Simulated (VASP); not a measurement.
# Fe (Pm-3m) in VASP: further runs, part 2 of 2

VASP 6.6.1. Earlier steps stand in the parts before.

### 3 Single point, LDA (volume scaled by 0.88)

Contents of INCAR:

```
  ALGO = Normal
  EDIFF = 1E-6
  ENCUT = 520
  ISIF = 2
  ISMEAR = -1
  LASPH = T
  LCHARG = F
  LREAL = F
  LWAVE = F
  NBANDS = 10
  NELM = 80
  PREC = Accurate
  SIGMA = 0.1
```

Contents of KPOINTS:

```
k-points
0
Gamma
  16 16 16
```

Contents of POSCAR:

```
Fe
1.0
    2.1207186090      0.0000000000      0.0000000000
    0.0000000000      2.1207186090      0.0000000000
    0.0000000000      0.0000000000      2.1207186090
Fe
1
Direct
    0.0000000000      0.0000000000      0.0000000000
```

Potentials or basis: VASP PAW LDA potentials, release 64 (Fe).

Launch:

```
$ cat potpaw_LDA.64/Fe/POTCAR > POTCAR
$ mpirun -np 1 vasp_std > vasp.out
```

OUTCAR:

```text
EDIFF = 1E-6
   ENCUT = 520
   ISIF = 2
   ISMEAR = -1
   LASPH = T
   LREAL = F
   NELM = 80
   PREC = Accurate

 ion  position               nearest neighbor table
   1  0.000  0.000  0.000-

  LATTYP: Found a simple cubic cell.
 ALAT       =     2.1207186090

  Lattice vectors:

 A1 = (   2.1207186090,   0.0000000000,   0.0000000000)
 A2 = (   0.0000000000,   2.1207186090,   0.0000000000)
 A3 = (   0.0000000000,   0.0000000000,   2.1207186090)

Analysis of symmetry for initial positions (statically):
=====================================================================
 Subroutine PRICEL returns:
 Original cell was already a primitive cell.

 Routine SETGRP: Setting up the symmetry group for a
 simple cubic supercell.

 Subroutine GETGRP returns: Found 48 space group operations
 (whereof 48 operations were pure point group operations)
 out of a pool of 48 trial point group operations.

The static configuration has the point symmetry O_h .

Analysis of symmetry for dynamics (positions and initial velocities):
=====================================================================
 Subroutine PRICEL returns:
 Original cell was already a primitive cell.

 Routine SETGRP: Setting up the symmetry group for a
 simple cubic supercell.

 Subroutine GETGRP returns: Found 48 space group operations
 (whereof 48 operations were pure point group operations)
 out of a pool of 48 trial point group operations.

The dynamic configuration has the point symmetry O_h .

 Subroutine INISYM returns: Found 48 space group operations
 (whereof 48 operations are pure point group operations),
 and found     1 'primitive' translations

----------------------------------------------------------------------------------------

                                     Primitive cell

  volume of cell :       9.5378

  direct lattice vectors                    reciprocal lattice vectors
     2.120718609  0.000000000  0.000000000     0.471538278  0.000000000  0.000000000
     0.000000000  2.120718609  0.000000000     0.000000000  0.471538278  0.000000000
     0.000000000  0.000000000  2.120718609     0.000000000  0.000000000  0.471538278

  length of vectors
     2.120718609  2.120718609  2.120718609     0.471538278  0.471538278  0.471538278

  position of ions in fractional coordinates (direct lattice)
     0.000000000  0.000000000  0.000000000

  ion indices of the primitive-cell ions
   primitive index   ion index
                 1           1

----------------------------------------------------------------------------------------

 KPOINTS: k-points

Automatic generation of k-mesh.
 Grid dimensions read from file:
 generate k-points for:   16   16   16

 Generating k-lattice:

  Cartesian coordinates                     Fractional coordinates (reciprocal lattice)
     0.029471142  0.000000000  0.000000000     0.062500000  0.000000000  0.000000000
     0.000000000  0.029471142  0.000000000     0.000000000  0.062500000  0.000000000
     0.000000000  0.000000000  0.029471142     0.000000000  0.000000000  0.062500000

  Length of vectors
     0.029471142  0.029471142  0.029471142

  Shift w.r.t. Gamma in fractional coordinates (k-lattice)
     0.000000000  0.000000000  0.000000000

 Subroutine IBZKPT returns following result:
 ===========================================

 Found    165 irreducible k-points:

 Following reciprocal coordinates:
            Coordinates               Weight
  0.000000  0.000000  0.000000      1.000000
  0.062500  0.000000  0.000000      6.000000
  0.125000  0.000000  0.000000      6.000000
  0.187500  0.000000  0.000000      6.000000
  0.250000  0.000000  0.000000      6.000000
  0.312500  0.000000  0.000000      6.000000
[... 16 lines left out ...]
  0.437500  0.125000  0.000000     24.000000
  0.500000  0.125000  0.000000     12.000000
 [... further k-points ...]
   k-points           NKPTS =    165   k-points in BZ     NKDIM =    165   number of bands    NBANDS=     10
   number of dos      NEDOS =    301   number of ions     NIONS =      1
   total plane-waves  NPLWV =   4096
   dimension x,y,z NGX =    16 NGY =   16 NGZ =   16
   dimension x,y,z NGXF=    32 NGYF=   32 NGZF=   32
   ions per type =               1
   NGX,Y,Z   is equivalent  to a cutoff of  12.54, 12.54, 12.54 a.u.
   NGXF,Y,Z  is equivalent  to a cutoff of  25.09, 25.09, 25.09 a.u.
 SYSTEM =  unknown system
   PREC   = accura    normal or accurate (medium, high low for compatibility)
   ISTART =      0    job   : 0-new  1-cont  2-samecut
   ICHARG =      2    charge: 1-file 2-atom 10-const
   ISPIN  =      1    spin polarized calculation?
   LNONCOLLINEAR =      F non collinear calculations
   LSORBIT =      F    spin-orbit coupling
   LASPH  =      T    aspherical Exc in radial PAW
   ENCUT  =  520.0 eV  38.22 Ry    6.18 a.u.   3.94  3.94  3.94*2*pi/ulx,y,z
   NELM   =     80;   NELMIN=  2; NELMDL= -5     # of ELM steps
   EDIFF  = 0.1E-05   stopping-criterion for ELM
   LREAL  =      F    real-space projection
   EDIFFG = 0.1E-04   stopping-criterion for IOM
   NSW    =      0    number of steps for IOM
   IBRION =     -1    ionic relax: 0-MD 1-quasi-New 2-CG
   NFREE  =      0    steps in history (QN), initial steepest desc. (CG)
   ISIF   =      2    stress and relaxation
   ISYM   =      2    0-nonsym 1-usesym 2-fastsym
   POTIM  = 0.5000    time-step for ionic-motion
   TEBEG  =    0.0;   TEEND  =   0.0 temperature during run
   PSTRESS=    0.0 pullay stress
   NELECT =       8.0000    total number of electrons
   NUPDOWN=      -1.0000    fix difference up-down
   EMIN   =  10.00;   EMAX   =-10.00  energy-range for DOS
   EFERMI =   0.00;   METHOD = LEGACY
   ISMEAR =    -1;   SIGMA  =   0.10  broadening in eV -4-tet -1-fermi 0-gaus
   EFERMI_NEDOS =   21; number of points for ismear=-14 and -15
   IALGO  =     38    algorithm
   IMIX   =      4    mixing-type and parameters
     AMIX     =   0.40;   BMIX     =  1.00
     AMIX_MAG =   1.60;   BMIX_MAG =  1.00
  volume/ion in A,a.u.               =       9.54        64.36
  Fermi-wavevector in a.u.,A,eV,Ry     =   1.543909  2.917566 32.431607  2.383656
  Thomas-Fermi vector in A             =   2.649505
   LORBIT       =      0    0 simple, 1 ext, 2 COOP (PROOUT), +10 PAW based schemes
   GGA     = CA    functional components
   LHFCALC =     F    Hartree Fock is set to
   AEXX    =    0.0000 exact exchange contribution
   IVDW    =     0    specifies the selected vdW correction
   LEPSILON=     F    determine dielectric tensor
   LRPA    =     F    only Hartree local field effects (RPA)
 non-spin polarized calculation
  energy-cutoff  :      520.00
  volume of cell :        9.54
 maximum number of plane-waves:       280
 NGX is ok and might be reduce to    16
   NGX =  7   NGY =  7   NGZ =  7

 number of electron       8.0000014 magnetization

 Free energy of the ion-electron system (eV)
  ---------------------------------------------------
  ext. energy  EPLUGINS =         0.00000000
  ---------------------------------------------------
  free energy    TOTEN  =        -8.23878454 eV

  energy without entropy =       -8.18292643  energy(sigma->0) =       -8.21085548

 E-fermi :   7.9921     XC(G=0): -14.3267

 val. band max:        7.9599749636   @ k =   0.3750   0.0625   0.0625
 cond. band min:       8.0200047907   @ k =   0.2500   0.0625   0.0625
 fundamental gap:      0.0600298271
 Fermi energy:         7.9920652052

 k-point     1 :       0.0000    0.0000    0.0000
  band No.  band energies     occupation
      1      -1.4551      2.00000
      2       2.9769      2.00000
      3       2.9769      2.00000
      4       9.2901      0.00000
      5       9.2901      0.00000
      6       9.2901      0.00000
      7      31.3752      0.00000
      8      31.3752      0.00000
      9      31.3752      0.00000
     10      36.1432      0.00000

 k-point     2 :       0.0625    0.0000    0.0000
  band No.  band energies     occupation
      1      -1.3064      2.00000
      2       3.0075      2.00000
      3       3.0832      2.00000
      4       9.1961      0.00001
      5       9.1961      0.00001
      6       9.2975      0.00000
      7      29.7792      0.00000
      8      31.5891      0.00000
      9      31.5891      0.00000
     10      36.0783      0.00000
[... 274 lines left out ...]
 k-point    24 :       0.5000    0.1250    0.0000
  band No.  band energies     occupation
      1       3.7356      2.00000
      2       4.3991      2.00000
      3       4.7437      2.00000
      4       7.1822      1.99939
      5       8.9891      0.00009
      6       9.1830      0.00001
      7      15.4223      0.00000
      8      32.0628      0.00000
      9      37.3357      0.00000
     10      37.4084      0.00000

 [... further k-points ...]
[... 5 lines left out ...]
  --------------------------------------------------------------------------------------
  -------------------------------------------------------------------------------------
  Total        2.4561269      2.4561269      2.4561269     -0.0000000      0.0000000     -0.0000000
  in kB      412.5838707    412.5838707    412.5838707     -0.0000000      0.0000000     -0.0000000
  external PRESSURE =     412.5838707 kB  Pullay stress =       0.0000000 kB

 VOLUME and BASIS-vectors are now :
 -----------------------------------------------------------------------------
  energy-cutoff  :      520.00
  volume of cell :        9.54
      direct lattice vectors                 reciprocal lattice vectors
     2.120718609  0.000000000  0.000000000     0.471538278  0.000000000  0.000000000
     0.000000000  2.120718609  0.000000000     0.000000000  0.471538278  0.000000000
     0.000000000  0.000000000  2.120718609     0.000000000  0.000000000  0.471538278

 POSITION                                       TOTAL-FORCE (eV/Angst)
 -----------------------------------------------------------------------------------
      0.00000      0.00000      0.00000         0.000000      0.000000      0.000000
 -----------------------------------------------------------------------------------
    total drift:                                0.000000     -0.000000      0.000000

  FREE ENERGIE OF THE ION-ELECTRON SYSTEM (eV)
  ---------------------------------------------------
  free  energy   TOTEN  =        -8.2387845370 eV

  energy  without entropy=       -8.1829264264  energy(sigma->0) =       -8.21085548
```

OSZICAR:

```text
N       E                     dE             d eps       ncg     rms          rms(c)
DAV:   1     0.181768688255E+02    0.18177E+02   -0.44158E+03  3474   0.112E+03
DAV:   2    -0.857694198220E+01   -0.26754E+02   -0.25388E+02  3338   0.139E+02
DAV:   3    -0.909844227545E+01   -0.52150E+00   -0.51808E+00  3766   0.246E+01
DAV:   4    -0.910080665195E+01   -0.23644E-02   -0.23639E-02  3662   0.147E+00
DAV:   5    -0.910082464168E+01   -0.17990E-04   -0.17990E-04  3706   0.125E-01    0.125E+01
DAV:   6    -0.830971436095E+01    0.79111E+00   -0.56462E+00  3598   0.395E+01    0.202E+00
DAV:   7    -0.825708067121E+01    0.52634E-01   -0.18569E-01  3624   0.771E+00    0.174E+00
DAV:   8    -0.823934511921E+01    0.17736E-01   -0.10095E-02  4738   0.677E-01    0.334E-01
DAV:   9    -0.823880153473E+01    0.54358E-03   -0.49894E-04  3802   0.225E-01    0.584E-02
DAV:  10    -0.823878550297E+01    0.16032E-04   -0.10098E-05  4552   0.238E-02    0.899E-03
DAV:  11    -0.823878453703E+01    0.96594E-06   -0.44326E-07  2000   0.494E-03
   1 F= -.82387845E+01 E0= -.82108555E+01  d E =-.558581E-01
```

Wall time 11 s (1 thread of Intel Xeon 6975P-C, shared host); peak memory 0.12 GiB.

What came out:

```yaml
Free_energy: -8.2388 eV
Pressure: 41.3 GPa
Band_gap_on_the_k_mesh: zero (band 4 reaches 10.87 eV, above the bottom of band 5 at 7.07 eV)
```

Levels at points of the mesh, in eV from the Fermi level:
| k point | band 2 | band 3 | band 4 | band 5 | band 6 | band 7 |
| --- | --- | --- | --- | --- | --- | --- |
| (0.00, 0.00, 0.00) | -5.02 | -5.02 | 1.30 | 1.30 | 1.30 | 23.38 |
| (0.50, 0.00, 0.00) | -4.16 | -1.53 | -0.88 | -0.88 | 1.49 | 7.43 |
| (0.50, 0.50, 0.00) | -3.25 | -0.41 | -0.41 | 2.76 | 6.81 | 6.81 |
| (0.50, 0.50, 0.50) | -4.71 | -4.71 | 2.88 | 2.88 | 13.30 | 16.30 |

Caveat: the run has no spin polarisation. Spin polarisation is off, so any magnetic state and its effect on volume and gap are missing.
